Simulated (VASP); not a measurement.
Input of a VASP 6.6.1 run:

File INCAR:

```
  PREC = Accurate
  ENCUT = 520
  EDIFF = 1E-8
  ISMEAR = -1
  SIGMA = 0.05
  LREAL = False
  LASPH = True
  NELM = 80
  ALGO = Normal
  ISIF = 2
  LWAVE = False
  LCHARG = False
  GGA = PE
  LEFG = True
  NBANDS = 15
```

File KPOINTS:

```
regular mesh
0
Gamma
  3 3 3
```

POSCAR

```
BaTe
1.0
    0.0000000000      3.4100000000      3.4100000000
    3.4100000000      0.0000000000      3.4100000000
    3.4100000000      3.4100000000      0.0000000000
Ba Te
1 1
Direct
    0.0000000000      0.0000000000      0.0000000000
    0.5000000000      0.5000000000      0.5000000000
```

Potentials or basis: VASP PAW PBE potentials, release 64 (Ba_sv, Te).

The run is started by

```console
$ cat potpaw_PBE.64/Ba_sv/POTCAR potpaw_PBE.64/Te/POTCAR > POTCAR
$ mpirun -np 1 vasp_std > vasp.out
```

Q: Predict the pressure.

A: 4.6 GPa.

Q: What does it give for the band gap on the k mesh?

A: 1.57 eV (least direct gap 1.96 eV).

Caveat: the k points lie up to 0.53 Å⁻¹ apart; spin-orbit coupling is left out, which moves the levels of the heavy elements; an odd mesh through Γ misses points on the zone boundary, where band edges can lie.

The VASP run behind this (2 atoms in its input) took 5.5 s (wall time) on one MPI rank of AMD EPYC 9R45 (Zen 5). The host was shared with other jobs.
